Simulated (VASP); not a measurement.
Wanted: the native input for a VASP 6.6.1 run.

* Task: single point
* Functional: PBEsol
* Dispersion: D3(BJ)
* Potentials or basis: VASP PAW PBE potentials, release 64 (S, W_sv, Se)
* Cutoff: 400 eV
* k mesh: 12 × 12 × 1
* Occupations: gaussian, width 0.04 eV
* Spin: no spin polarisation
* Dipole correction: yes
* Further INCAR settings: ALGO = Normal; EDIFF = 1e-06; NBANDS = 20; NELMDL = -8

The structure of WSeS (v_r1.b) lies in POSCAR:

```
WSeS
1.0
    3.2276466876      0.0000000000      0.0000000000
   -1.6138233438      2.7952240259      0.0000000000
    0.0000000000      0.0000000000     24.5200000000
S W Se
1 1 1
Direct
    0.3333333333      0.6666666667      0.5528684019
    0.0000000000      0.0000000000      0.6145326793
    0.3333333333      0.6666666667      0.6837205007
```

The input as run:

INCAR

```
SYSTEM = WSeS
  PREC = Accurate
  ENCUT = 400
  EDIFF = 1E-6
  ISMEAR = 0
  SIGMA = 0.04
  LREAL = .FALSE.
  LASPH = .TRUE.
  NELM = 120
  ALGO = Normal
  ISIF = 2
  LWAVE = .FALSE.
  LCHARG = .TRUE.
  LDIPOL = .TRUE.
  IDIPOL = 3
  DIPOL = 0.5 0.5 0.617
  GGA = PS
  IVDW = 12
  LELF = .TRUE.
  LVHAR = .TRUE.
  LVACPOTAV = .TRUE.
  NBANDS = 20
  GGA_COMPAT = .FALSE.
  NELMDL = -8
```

KPOINTS

```
regular mesh
0
G
  12 12 1
  0 0 0
```

Potentials or basis: VASP PAW PBE potentials, release 64 (S, W_sv, Se).

Launch:

```sh
$ cat potpaw_PBE.64/S/POTCAR potpaw_PBE.64/W_sv/POTCAR potpaw_PBE.64/Se/POTCAR > POTCAR
$ mpirun -np 1 vasp_std > vasp.out
```

Results of the run:

The largest force is 0.219 eV/Å. The band gap on the k mesh is 1.72 eV, direct and the dispersion energy per atom is -0.265 eV.

Caveat: the PAW data sets were made with another functional, which shifts forces and pressure a little; spin-orbit coupling is left out, which moves the levels of the heavy elements.

Run time: 69 s on 1 thread of Intel(R) Xeon(R) Platinum 8488C (Sapphire Rapids), on a shared host, peak memory 0.3 GiB.
